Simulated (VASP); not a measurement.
A run of VASP 6.6.1:

Contents of POSCAR:

```
NiO2
1.0
    2.4021565503     -1.3869315788     -0.0033363080
    2.4021565503      1.3869315788     -0.0033363080
   -1.5904491532      0.0000000000      4.4849349730
Ni O
1 2
Direct
    0.0000000000      0.0000000000      0.0000000000
    0.7362585754      0.7362585754      0.2094072562
    0.2637414246      0.2637414246      0.7905927438
```

INCAR.step1

```
PREC = Accurate
ENCUT = 660
ISMEAR = 0
SIGMA = 0.02
LREAL = False
LASPH = True
NELM = 120
NBANDS = 18
GGA = PE
ALGO = Normal
EDIFF = 1E-5
LWAVE = True
LCHARG = False
GGA_COMPAT = False
```

INCAR.step2

```
PREC = Accurate
ENCUT = 660
EDIFF = 1E-6
ISMEAR = 0
SIGMA = 0.02
LREAL = False
LASPH = True
NELM = 120
ALGO = Normal
ISIF = 2
LWAVE = False
LCHARG = False
METAGGA = R2SCAN
LMIXTAU = True
NBANDS = 18
ISTART = 1
GGA_COMPAT = False
```

Contents of KPOINTS:

```
Automatic mesh
0
Gamma
  12 12 6
```

Potentials or basis: VASP PAW PBE potentials, release 64 (Ni, O).

Command:

```sh
$ cat potpaw_PBE.64/Ni/POTCAR potpaw_PBE.64/O/POTCAR > POTCAR
$ cp INCAR.step1 INCAR
$ mpirun -np 1 vasp_std > vasp.out
$ cp INCAR.step2 INCAR
$ mpirun -np 1 vasp_std > vasp.out
```

Hardware: 1 thread of Oxide Virtual Turin-like Processor, on a shared host.

Question: How long does it take, and how much memory?

Answer: It took 7.9 min on 1 thread of Oxide Virtual Turin-like Processor, on a shared host, peak memory 0.27 GiB. Counts: k points 242.
